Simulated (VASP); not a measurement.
# W in VASP: single point with LDA

Aim: the single point of W with LDA.

Program: VASP 6.6.1. These are calculated values, not measurements. Logs are shortened: lines on timing, memory, paths and dates and some standing lists are left out, and cuts for length are marked.

## (1) The cell of the first run

The cell holds a slab with vacuum, 4 atoms: a = 2.817 Å, b = 2.817 Å, c = 28.488 Å, α = 90.00°, β = 90.00°, γ = 109.47°.

## (2) Single point, LDA

The input, INCAR:

```
ALGO = Normal ; DIPOL = 0.5 0.5 0.651
EDIFF = 1E-6 ; ENCUT = 400
GGA_COMPAT = False ; IDIPOL = 3
ISIF = 2 ; ISMEAR = 1
LASPH = True ; LCHARG = False
LDIPOL = True ; LREAL = False
LWAVE = False ; NBANDS = 36
NELM = 120 ; NELMDL = -8
PREC = Accurate ; SIGMA = 0.1
```

The input, KPOINTS:

```
k-points
0
Gamma
  12 12 1
```

The input, POSCAR:

```
W
1.0
    2.8169337498      0.0000000043      0.0000000000
   -0.9389778795      2.6558306219      0.0000000000
    0.0000000000      0.0000000000     28.4877037038
W
4
Direct
    0.5000000000      0.5000000000      0.5388734843
    0.0000000000      0.0000000000      0.6136652945
    0.5000000000      0.5000000000      0.6892059380
    0.0000000000      0.0000000000      0.7614618727
```

Potentials or basis: VASP PAW LDA potentials, release 64 (W_sv).

On the command line:

```bash
$ cat potpaw_LDA.64/W_sv/POTCAR > POTCAR
$ mpirun -np 1 vasp_std > vasp.out
```

OUTCAR:

```text
EDIFF = 1E-6
   ENCUT = 400
   ISIF = 2
   ISMEAR = 1
   LASPH = True
   LREAL = False
   NELM = 120
   NELMDL = -8
   PREC = Accurate

 ion  position               nearest neighbor table
   1  0.500  0.500  0.539-   2 2.68   2 2.68   2 3.14   2 3.14
   2  0.000  0.000  0.614-   1 2.68   1 2.68   3 2.70   3 2.70   1 3.14   1 3.14   3 3.15   3 3.15

   3  0.500  0.500  0.689-   4 2.62   4 2.62   2 2.70   2 2.70   4 3.09   4 3.09   2 3.15   2 3.15

   4  0.000  0.000  0.761-   3 2.62   3 2.62   3 3.09   3 3.09

  LATTYP: Found a base centered orthorhombic cell.
 ALAT       =     3.2527149531
 B/A-ratio  =     1.4142135391
 C/A-ratio  =     8.7581310121

  Lattice vectors:

 A1 = (   2.8169337498,   0.0000000043,   0.0000000000)
 A2 = (  -0.9389778795,   2.6558306219,   0.0000000000)
 A3 = (   0.0000000000,   0.0000000000,  28.4877037038)

Analysis of symmetry for initial positions (statically):
=====================================================================
 Subroutine PRICEL returns:
 Original cell was already a primitive cell.

 Routine SETGRP: Setting up the symmetry group for a
 base centered orthorhombic supercell.

 Subroutine GETGRP returns: Found  4 space group operations
 (whereof  4 operations were pure point group operations)
 out of a pool of  8 trial point group operations.

The static configuration has the point symmetry C_2v.

Analysis of symmetry for dynamics (positions and initial velocities):
=====================================================================
 Subroutine PRICEL returns:
 Original cell was already a primitive cell.

 Routine SETGRP: Setting up the symmetry group for a
 base centered orthorhombic supercell.

 Subroutine GETGRP returns: Found  4 space group operations
 (whereof  4 operations were pure point group operations)
 out of a pool of  8 trial point group operations.

The dynamic configuration has the point symmetry C_2v.

 Subroutine INISYM returns: Found  4 space group operations
 (whereof  4 operations are pure point group operations),
 and found     1 'primitive' translations

----------------------------------------------------------------------------------------

                                     Primitive cell

  volume of cell :     213.1250

  direct lattice vectors                    reciprocal lattice vectors
     2.816933750  0.000000004  0.000000000     0.354995924  0.125510007  0.000000000
    -0.938977880  2.655830622  0.000000000    -0.000000001  0.376530036  0.000000000
     0.000000000  0.000000000 28.487703704     0.000000000  0.000000000  0.035102864

  length of vectors
     2.816933750  2.816933750 28.487703704     0.376530036  0.376530036  0.035102864

  position of ions in fractional coordinates (direct lattice)
     0.500000000  0.500000000  0.538873484
     0.000000000  0.000000000  0.613665295
     0.500000000  0.500000000  0.689205938
     0.000000000  0.000000000  0.761461873

  ion indices of the primitive-cell ions
   primitive index   ion index
                 1           1
                 2           2
                 3           3
                 4           4

----------------------------------------------------------------------------------------

 KPOINTS: k-points

Automatic generation of k-mesh.
 Grid dimensions read from file:
 generate k-points for:   12   12    1

 Generating k-lattice:

  Cartesian coordinates                     Fractional coordinates (reciprocal lattice)
     0.029582994  0.010459167  0.000000000     0.083333333  0.000000000  0.000000000
    -0.000000000  0.031377503  0.000000000     0.000000000  0.083333333  0.000000000
     0.000000000  0.000000000  0.035102864     0.000000000  0.000000000  1.000000000

  Length of vectors
     0.031377503  0.031377503  0.035102864

  Shift w.r.t. Gamma in fractional coordinates (k-lattice)
     0.000000000  0.000000000  0.000000000

 Subroutine IBZKPT returns following result:
 ===========================================

 Found     43 irreducible k-points:

 Following reciprocal coordinates:
            Coordinates               Weight
  0.000000  0.000000  0.000000      1.000000
  0.083333  0.000000  0.000000      4.000000
  0.166667  0.000000  0.000000      4.000000
  0.250000  0.000000  0.000000      4.000000
  0.333333  0.000000  0.000000      4.000000
  0.416667  0.000000  0.000000      4.000000
[... 16 lines left out ...]
  0.500000  0.166667  0.000000      4.000000
 -0.416667  0.166667  0.000000      4.000000
 [... further k-points ...]
   k-points           NKPTS =     43   k-points in BZ     NKDIM =     43   number of bands    NBANDS=     36
   number of dos      NEDOS =    301   number of ions     NIONS =      4
   total plane-waves  NPLWV =  62208
   dimension x,y,z NGX =    18 NGY =   18 NGZ =  192
   dimension x,y,z NGXF=    36 NGYF=   36 NGZF=  384
   ions per type =               4
   NGX,Y,Z   is equivalent  to a cutoff of  10.62, 10.62, 11.20 a.u.
   NGXF,Y,Z  is equivalent  to a cutoff of  21.25, 21.25, 22.41 a.u.
 SYSTEM =  unknown system
   PREC   = accura    normal or accurate (medium, high low for compatibility)
   ISTART =      0    job   : 0-new  1-cont  2-samecut
   ICHARG =      2    charge: 1-file 2-atom 10-const
   ISPIN  =      1    spin polarized calculation?
   LNONCOLLINEAR =      F non collinear calculations
   LSORBIT =      F    spin-orbit coupling
   LASPH  =      T    aspherical Exc in radial PAW
   ENCUT  =  400.0 eV  29.40 Ry    5.42 a.u.   4.59  4.59 46.46*2*pi/ulx,y,z
   NELM   =    120;   NELMIN=  2; NELMDL= -8     # of ELM steps
   EDIFF  = 0.1E-05   stopping-criterion for ELM
   LREAL  =      F    real-space projection
   EDIFFG = 0.1E-04   stopping-criterion for IOM
   NSW    =      0    number of steps for IOM
   IBRION =     -1    ionic relax: 0-MD 1-quasi-New 2-CG
   NFREE  =      0    steps in history (QN), initial steepest desc. (CG)
   ISIF   =      2    stress and relaxation
   ISYM   =      2    0-nonsym 1-usesym 2-fastsym
   POTIM  = 0.5000    time-step for ionic-motion
   TEBEG  =    0.0;   TEEND  =   0.0 temperature during run
   PSTRESS=    0.0 pullay stress
   NELECT =      56.0000    total number of electrons
   NUPDOWN=      -1.0000    fix difference up-down
   EMIN   =  10.00;   EMAX   =-10.00  energy-range for DOS
   EFERMI =   0.00;   METHOD = LEGACY
   ISMEAR =     1;   SIGMA  =   0.10  broadening in eV -4-tet -1-fermi 0-gaus
   EFERMI_NEDOS =   21; number of points for ismear=-14 and -15
   IALGO  =     38    algorithm
   IMIX   =      4    mixing-type and parameters
     AMIX     =   0.40;   BMIX     =  1.00
     AMIX_MAG =   1.60;   BMIX_MAG =  1.00
  volume/ion in A,a.u.               =      53.28       359.56
  Fermi-wavevector in a.u.,A,eV,Ry     =   1.048559  1.981488 14.959266  1.099475
  Thomas-Fermi vector in A             =   2.183485
   LORBIT       =      0    0 simple, 1 ext, 2 COOP (PROOUT), +10 PAW based schemes
   GGA     = CA    functional components
   LHFCALC =     F    Hartree Fock is set to
   AEXX    =    0.0000 exact exchange contribution
   IVDW    =     0    specifies the selected vdW correction
   LEPSILON=     F    determine dielectric tensor
   LRPA    =     F    only Hartree local field effects (RPA)
 non-spin polarized calculation
 Methfessel and Paxton  Order N= 1 SIGMA  =   0.10
  energy-cutoff  :      400.00
  volume of cell :      213.13
 maximum number of plane-waves:      3927
   NGX =  9   NGY =  9   NGZ = 93

 dipolmoment           0.000000      0.000000      0.164087 electrons x Angstroem

 number of electron      56.0000009 magnetization

 dipolmoment           0.000000      0.000000     -0.003163 electrons x Angstroem

 Free energy of the ion-electron system (eV)
  ---------------------------------------------------
  ext. energy  EPLUGINS =         0.00000000
  ---------------------------------------------------
  free energy    TOTEN  =       -52.70788641 eV

  energy without entropy =      -52.70865517  energy(sigma->0) =      -52.70814267

 E-fermi :  -0.0793     XC(G=0):  -4.9530

 val. band max:       -0.0928925145   @ k =   0.3333   0.1667   0.0000
 cond. band min:      -0.0773474275   @ k =  -0.3333   0.2500   0.0000
 fundamental gap:      0.0155450870
 Fermi energy:        -0.0792597349

 k-point     1 :       0.0000    0.0000    0.0000
  band No.  band energies     occupation
      1     -73.8677      2.00000
      2     -73.7962      2.00000
      3     -73.7181      2.00000
      4     -73.6661      2.00000
      5     -38.9179      2.00000
      6     -38.5807      2.00000
[... 28 lines left out ...]
     35       1.9188     -0.00000
     36       2.1195      0.00000

 k-point     2 :       0.0833    0.0000    0.0000
  band No.  band energies     occupation
      1     -73.8623      2.00000
      2     -73.7923      2.00000
      3     -73.7160      2.00000
      4     -73.6646      2.00000
      5     -38.8982      2.00000
      6     -38.5951      2.00000
[... 28 lines left out ...]
     35       2.0263      0.00000
     36       2.1746      0.00000

 k-point     3 :       0.1667    0.0000    0.0000
  band No.  band energies     occupation
      1     -73.8470      2.00000
      2     -73.7817      2.00000
      3     -73.7105      2.00000
      4     -73.6607      2.00000
      5     -38.8442      2.00000
      6     -38.6421      2.00000
[... 28 lines left out ...]
     35       1.9448      0.00000
     36       2.2630      0.00000
[... 742 lines left out ...]
 k-point    23 :       0.5000    0.1667    0.0000
  band No.  band energies     occupation
      1     -73.7739      2.00000
      2     -73.7322      2.00000
      3     -73.6786      2.00000
      4     -73.6336      2.00000
      5     -38.8791      2.00000
      6     -38.8321      2.00000
[... 28 lines left out ...]
     35       4.0164      0.00000
     36       4.1300      0.00000

 k-point    24 :      -0.4167    0.1667    0.0000
  band No.  band energies     occupation
      1     -73.7893      2.00000
      2     -73.7372      2.00000
      3     -73.6780      2.00000
      4     -73.6313      2.00000
      5     -38.8172      2.00000
      6     -38.7609      2.00000
[... 28 lines left out ...]
     35       3.6505      0.00000
     36       3.9099      0.00000

 [... further k-points ...]

------------------------ aborting loop because EDIFF is reached ----------------------------------------

 vacuum level on the upper side and lower side of the slab       (xc-potential included)        -0.045         0.030

  FORCE on cell =-STRESS in cart. coord.  units (eV):
  Direction    XX          YY          ZZ          XY          YZ          ZX
  --------------------------------------------------------------------------------------
  -------------------------------------------------------------------------------------
  Total      -10.8856741    -11.6268621     -0.6682960     -1.0481982      0.0000000      0.0000000
  in kB      -81.8335626    -87.4054780     -5.0239466     -7.8798787      0.0000000      0.0000000
  external PRESSURE =     -58.0876624 kB  Pullay stress =       0.0000000 kB

 VOLUME and BASIS-vectors are now :
 -----------------------------------------------------------------------------
  energy-cutoff  :      400.00
  volume of cell :      213.13
      direct lattice vectors                 reciprocal lattice vectors
     2.816933750  0.000000004  0.000000000     0.354995924  0.125510007  0.000000000
    -0.938977880  2.655830622  0.000000000    -0.000000001  0.376530036  0.000000000
     0.000000000  0.000000000 28.487703704     0.000000000  0.000000000  0.035102864

 POSITION                                       TOTAL-FORCE (eV/Angst)
 -----------------------------------------------------------------------------------
      0.93898      1.32792     15.35127        -0.000000      0.000000      0.570195
      0.00000      0.00000     17.48192         0.000000      0.000000     -0.780077
      0.93898      1.32792     19.63389        -0.000000      0.000000      0.139603
      0.00000      0.00000     21.69230        -0.000000      0.000000      0.070278
 -----------------------------------------------------------------------------------
    total drift:                               -0.000000     -0.000000     -0.000759

  FREE ENERGIE OF THE ION-ELECTRON SYSTEM (eV)
  ---------------------------------------------------
  free  energy   TOTEN  =       -52.7078864127 eV

  energy  without entropy=      -52.7086551739  energy(sigma->0) =      -52.70814267

 vacuum level on the upper side and lower side of the slab         4.893         4.970
```

Run time: 7.5 min. Hardware: 1 thread of Intel Xeon 8481C, shared host; peak memory 0.29 GiB.

Results:

```yaml
Free_energy: -52.7079 eV
Largest_force: 0.780 eV/Å
Band_gap_on_the_k_mesh: zero (bands 28 and 29 overlap by 1.80 eV)
```

Forces in eV/Å, atoms in the order of the input:
```
W    0.000  0.000  0.570
W    0.000  0.000 -0.780
W    0.000  0.000  0.140
W    0.000  0.000  0.070
```

Caveat: spin-orbit coupling is left out, which moves the levels of the heavy elements.
